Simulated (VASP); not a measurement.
# As in VASP: single point with PBE+D3(BJ)

Aim: the single point of As with PBE+D3(BJ).

All numbers are computed with VASP 6.6.1; they aren't measurements. Logs are shortened: lines on timing, memory, paths and dates and some standing lists are left out, and cuts for length are marked.

## (1) The cell of the first run

The cell holds a slab with vacuum, 6 atoms: a = 6.185 Å, b = 6.185 Å, c = 19.600 Å, α = 90.00°, β = 90.00°, γ = 120.00°.

## (2) Single point, PBE+D3(BJ)

The input, INCAR:

```
SYSTEM = As
PREC = Accurate
ENCUT = 400
EDIFF = 1E-6
ISMEAR = 0
SIGMA = 0.04
LREAL = .False.
LASPH = .True.
NELM = 120
ALGO = Normal
ISIF = 2
LWAVE = .False.
LCHARG = .False.
LDIPOL = .True.
IDIPOL = 3
DIPOL = 0.5 0.5 0.586
GGA = PE
IVDW = 12
NBANDS = 54
GGA_COMPAT = .False.
NELMDL = -8
```

The input, KPOINTS:

```
Automatic mesh
0
Gamma
  6 6 1
  0 0 0
```

The input, POSCAR:

```
As
1.0
    6.1849724165      0.0000000000      0.0000000000
   -3.0924862082      5.3563432344      0.0000000000
    0.0000000000      0.0000000000     19.6000000000
As
6
Direct
    0.6666670000      0.6666670000      0.5515070423
    0.3356094299      1.0016512130      0.5505478326
    0.9988738966      0.3287332559      0.5498606714
    0.3309691583      0.3312541479      0.6221881468
    1.0025394660      0.6647988833      0.6206950959
    0.6667519129      1.0010376044      0.6226950334
```

Potentials or basis: VASP PAW PBE potentials, release 64 (As_d).

Run with:

```bash
$ cat potpaw_PBE.64/As_d/POTCAR > POTCAR
$ mpirun -np 1 vasp_std > vasp.out
```

OUTCAR:

```text
SYSTEM = As
   PREC = Accurate
   ENCUT = 400
   EDIFF = 1E-6
   ISMEAR = 0
   LREAL = .False.
   LASPH = .True.
   NELM = 120
   ISIF = 2
   GGA = PE
   IVDW = 12
   NELMDL = -8
 IVDW          = 12

 ion  position               nearest neighbor table
   1  0.667  0.667  0.552-   5 2.49   6 2.49   4 2.50
   2  0.336  0.002  0.551-   5 2.49   4 2.49   6 2.49
   3  0.999  0.329  0.550-   4 2.49   5 2.49   6 2.49
   4  0.331  0.331  0.622-   2 2.49   3 2.49   1 2.50
   5  0.003  0.665  0.621-   1 2.49   2 2.49   3 2.49
   6  0.667  0.001  0.623-   3 2.49   2 2.49   1 2.49

  LATTYP: Found a hexagonal cell.
 ALAT       =     6.1849724165
 C/A-ratio  =     3.1689712872

  Lattice vectors:

 A1 = (   6.1849724165,   0.0000000000,   0.0000000000)
 A2 = (  -3.0924862082,   5.3563432344,   0.0000000000)
 A3 = (   0.0000000000,   0.0000000000,  19.6000000000)

Analysis of symmetry for initial positions (statically):
=====================================================================
 Subroutine PRICEL returns:
 Original cell was already a primitive cell.

 Routine SETGRP: Setting up the symmetry group for a
 hexagonal supercell.

 Subroutine GETGRP returns: Found  1 space group operations
 (whereof  1 operations were pure point group operations)
 out of a pool of 24 trial point group operations.

The static configuration has the point symmetry C_1 .

Analysis of symmetry for dynamics (positions and initial velocities):
=====================================================================
 Subroutine PRICEL returns:
 Original cell was already a primitive cell.

 Routine SETGRP: Setting up the symmetry group for a
 hexagonal supercell.

 Subroutine GETGRP returns: Found  1 space group operations
 (whereof  1 operations were pure point group operations)
 out of a pool of 24 trial point group operations.

The dynamic configuration has the point symmetry C_1 .

 Subroutine INISYM returns: Found  1 space group operations
 (whereof  1 operations are pure point group operations),
 and found     1 'primitive' translations

----------------------------------------------------------------------------------------

                                     Primitive cell

  volume of cell :     649.3252

  direct lattice vectors                    reciprocal lattice vectors
     6.184972416  0.000000000  0.000000000     0.161682209  0.093347267  0.000000000
    -3.092486208  5.356343234  0.000000000     0.000000000  0.186694533  0.000000000
     0.000000000  0.000000000 19.600000000     0.000000000  0.000000000  0.051020408

  length of vectors
     6.184972416  6.184972416 19.600000000     0.186694533  0.186694533  0.051020408

  position of ions in fractional coordinates (direct lattice)
     0.666667000  0.666667000  0.551507042
     0.335609430  0.001651213  0.550547833
     0.998873897  0.328733256  0.549860671
     0.330969158  0.331254148  0.622188147
     0.002539466  0.664798883  0.620695096
     0.666751913  0.001037604  0.622695033

  ion indices of the primitive-cell ions
   primitive index   ion index
                 1           1
                 2           2
                 3           3
                 4           4
                 5           5
                 6           6

----------------------------------------------------------------------------------------

 KPOINTS: Automatic mesh

Automatic generation of k-mesh.
 Grid dimensions read from file:
 generate k-points for:    6    6    1

 Generating k-lattice:

  Cartesian coordinates                     Fractional coordinates (reciprocal lattice)
     0.026947035  0.015557878  0.000000000     0.166666667  0.000000000  0.000000000
     0.000000000  0.031115756  0.000000000     0.000000000  0.166666667  0.000000000
     0.000000000  0.000000000  0.051020408     0.000000000  0.000000000  1.000000000

  Length of vectors
     0.031115756  0.031115756  0.051020408

  Shift w.r.t. Gamma in fractional coordinates (k-lattice)
     0.000000000  0.000000000  0.000000000

 Subroutine IBZKPT returns following result:
 ===========================================

 Found     20 irreducible k-points:

 Following reciprocal coordinates:
            Coordinates               Weight
  0.000000  0.000000  0.000000      1.000000
  0.166667  0.000000  0.000000      2.000000
  0.000000  0.166667  0.000000      2.000000
 -0.166667  0.166667  0.000000      2.000000
  0.333333  0.000000  0.000000      2.000000
  0.000000  0.333333  0.000000      2.000000
[... 12 lines left out ...]
  0.500000 -0.166667  0.000000      2.000000
  0.333333  0.333333  0.000000      2.000000
   k-points           NKPTS =     20   k-points in BZ     NKDIM =     20   number of bands    NBANDS=     54
   number of dos      NEDOS =    301   number of ions     NIONS =      6
   total plane-waves  NPLWV = 204800
   dimension x,y,z NGX =    40 NGY =   40 NGZ =  128
   dimension x,y,z NGXF=    80 NGYF=   80 NGZF=  256
   ions per type =               6
   NGX,Y,Z   is equivalent  to a cutoff of  10.75, 10.75, 10.86 a.u.
   NGXF,Y,Z  is equivalent  to a cutoff of  21.50, 21.50, 21.71 a.u.
 SYSTEM =  As
   PREC   = accura    normal or accurate (medium, high low for compatibility)
   ISTART =      0    job   : 0-new  1-cont  2-samecut
   ICHARG =      2    charge: 1-file 2-atom 10-const
   ISPIN  =      1    spin polarized calculation?
   LNONCOLLINEAR =      F non collinear calculations
   LSORBIT =      F    spin-orbit coupling
   LASPH  =      T    aspherical Exc in radial PAW
   ENCUT  =  400.0 eV  29.40 Ry    5.42 a.u.  10.09 10.09 31.96*2*pi/ulx,y,z
   NELM   =    120;   NELMIN=  2; NELMDL= -8     # of ELM steps
   EDIFF  = 0.1E-05   stopping-criterion for ELM
   LREAL  =      F    real-space projection
   EDIFFG = 0.1E-04   stopping-criterion for IOM
   NSW    =      0    number of steps for IOM
   IBRION =     -1    ionic relax: 0-MD 1-quasi-New 2-CG
   NFREE  =      0    steps in history (QN), initial steepest desc. (CG)
   ISIF   =      2    stress and relaxation
   ISYM   =      2    0-nonsym 1-usesym 2-fastsym
   POTIM  = 0.5000    time-step for ionic-motion
   TEBEG  =    0.0;   TEEND  =   0.0 temperature during run
   PSTRESS=    0.0 pullay stress
   NELECT =      90.0000    total number of electrons
   NUPDOWN=      -1.0000    fix difference up-down
   EMIN   =  10.00;   EMAX   =-10.00  energy-range for DOS
   EFERMI =   0.00;   METHOD = LEGACY
   ISMEAR =     0;   SIGMA  =   0.04  broadening in eV -4-tet -1-fermi 0-gaus
   EFERMI_NEDOS =   21; number of points for ismear=-14 and -15
   IALGO  =     38    algorithm
   IMIX   =      4    mixing-type and parameters
     AMIX     =   0.40;   BMIX     =  1.00
     AMIX_MAG =   1.60;   BMIX_MAG =  1.00
  volume/ion in A,a.u.               =     108.22       730.31
  Fermi-wavevector in a.u.,A,eV,Ry     =   0.847231  1.601034  9.766256  0.717800
  Thomas-Fermi vector in A             =   1.962703
   LORBIT       =      0    0 simple, 1 ext, 2 COOP (PROOUT), +10 PAW based schemes
   GGA     = PE    functional components
   LHFCALC =     F    Hartree Fock is set to
   AEXX    =    0.0000 exact exchange contribution
   IVDW    =    12    specifies the selected vdW correction
   LEPSILON=     F    determine dielectric tensor
   LRPA    =     F    only Hartree local field effects (RPA)
 non-spin polarized calculation
 Gauss-broadening in eV      SIGMA  =   0.04
  energy-cutoff  :      400.00
  volume of cell :      649.33
 maximum number of plane-waves:     11841
   NGX = 21   NGY = 21   NGZ = 63

 dipolmoment           0.000000      0.000000      0.000056 electrons x Angstroem

 number of electron      89.9999984 magnetization

 dipolmoment           0.000000      0.000000     -0.000001 electrons x Angstroem

 Free energy of the ion-electron system (eV)
  ---------------------------------------------------
  ext. energy  EPLUGINS =         0.00000000
  ---------------------------------------------------
  free energy    TOTEN  =       -28.06148892 eV

  energy without entropy =      -28.06148892  energy(sigma->0) =      -28.06148892

 E-fermi :  -3.3694     XC(G=0):  -2.8175

 val. band max:       -3.6589136091   @ k =   0.0000   0.0000   0.0000
 cond. band min:      -2.1165694966   @ k =   0.3333   0.3333   0.0000
 fundamental gap:      1.5423441124
 Fermi energy:        -3.3693949976

 k-point     1 :       0.0000    0.0000    0.0000
  band No.  band energies     occupation
      1     -38.8657      2.00000
      2     -38.8641      2.00000
      3     -38.8616      2.00000
      4     -38.8603      2.00000
      5     -38.8241      2.00000
      6     -38.8240      2.00000
[... 46 lines left out ...]
     53       0.9166      0.00000
     54       0.9283      0.00000

 k-point     2 :       0.1667    0.0000    0.0000
  band No.  band energies     occupation
      1     -38.8642      2.00000
      2     -38.8637      2.00000
      3     -38.8615      2.00000
      4     -38.8589      2.00000
      5     -38.8234      2.00000
      6     -38.8224      2.00000
[... 46 lines left out ...]
     53       0.6385      0.00000
     54       1.2198      0.00000

 k-point     3 :       0.0000    0.1667    0.0000
  band No.  band energies     occupation
      1     -38.8654      2.00000
      2     -38.8621      2.00000
      3     -38.8611      2.00000
      4     -38.8597      2.00000
      5     -38.8233      2.00000
      6     -38.8224      2.00000
[... 46 lines left out ...]
     53       0.6363      0.00000
     54       1.2150      0.00000
[... 856 lines left out ...]
 k-point    19 :       0.5000   -0.1667    0.0000
  band No.  band energies     occupation
      1     -38.8629      2.00000
      2     -38.8617      2.00000
      3     -38.8606      2.00000
      4     -38.8466      2.00000
      5     -38.8357      2.00000
      6     -38.8338      2.00000
[... 46 lines left out ...]
     53       0.7339      0.00000
     54       0.8572      0.00000

 k-point    20 :       0.3333    0.3333    0.0000
  band No.  band energies     occupation
      1     -38.8632      2.00000
      2     -38.8610      2.00000
      3     -38.8598      2.00000
      4     -38.8408      2.00000
      5     -38.8393      2.00000
      6     -38.8386      2.00000
[... 46 lines left out ...]
     53       0.8872      0.00000
     54       0.9165      0.00000

------------------------ aborting loop because EDIFF is reached ----------------------------------------

 vacuum level on the upper side and lower side of the slab       (xc-potential included)        -0.114        -0.114

 Edisp (eV)   -1.27255

 E8    (eV) :    -0.5769

  FORCE on cell =-STRESS in cart. coord.  units (eV):
  Direction    XX          YY          ZZ          XY          YZ          ZX
  --------------------------------------------------------------------------------------
  -------------------------------------------------------------------------------------
  Total      -0.12314    -0.16144    -0.01460     0.00027    -0.00163     0.06100
  in kB      -0.30384    -0.39835    -0.03603     0.00066    -0.00403     0.15050
  external pressure =       -0.25 kB  Pullay stress =        0.00 kB

 VOLUME and BASIS-vectors are now :
 -----------------------------------------------------------------------------
  energy-cutoff  :      400.00
  volume of cell :      649.33
      direct lattice vectors                 reciprocal lattice vectors
     6.184972416  0.000000000  0.000000000     0.161682209  0.093347267  0.000000000
    -3.092486208  5.356343234  0.000000000     0.000000000  0.186694533  0.000000000
     0.000000000  0.000000000 19.600000000     0.000000000  0.000000000  0.051020408

 POSITION                                       TOTAL-FORCE (eV/Angst)
 -----------------------------------------------------------------------------------
      2.06166      3.57090     10.80954        -0.060145     -0.011945     -0.060998
      2.07063      0.00884     10.79074         0.018818     -0.020712     -0.071388
      5.16140      1.76081     10.77727        -0.006687      0.034218     -0.023985
      1.02264      1.77431     12.19489         0.031222      0.026328      0.032546
     -2.04017      3.56089     12.16562        -0.019077     -0.005776      0.122114
      4.12063      0.00556     12.20482         0.035868     -0.022114      0.001711
 -----------------------------------------------------------------------------------
    total drift:                               -0.000866      0.011638     -0.002077

  FREE ENERGIE OF THE ION-ELECTRON SYSTEM (eV)
  ---------------------------------------------------
  free  energy   TOTEN  =       -29.3340342443 eV

  energy  without entropy=      -29.3340342443  energy(sigma->0) =      -29.33403424

 vacuum level on the upper side and lower side of the slab         1.533         1.533
```

Wall time 18 min (1 thread of AMD EPYC 7R13 (Zen 3), shared host); peak memory 0.63 GiB.

Results:

* Free energy: -29.3340 eV
* Largest force: 0.124 eV/Å
* Band gap on the k mesh: 1.54 eV
* Dispersion energy per atom: -0.212 eV

Forces on the atoms (eV/Å):
```
As  -0.060 -0.012 -0.061
As   0.019 -0.021 -0.071
As  -0.007  0.034 -0.024
As   0.031  0.026  0.033
As  -0.019 -0.006  0.122
As   0.036 -0.022  0.002
```
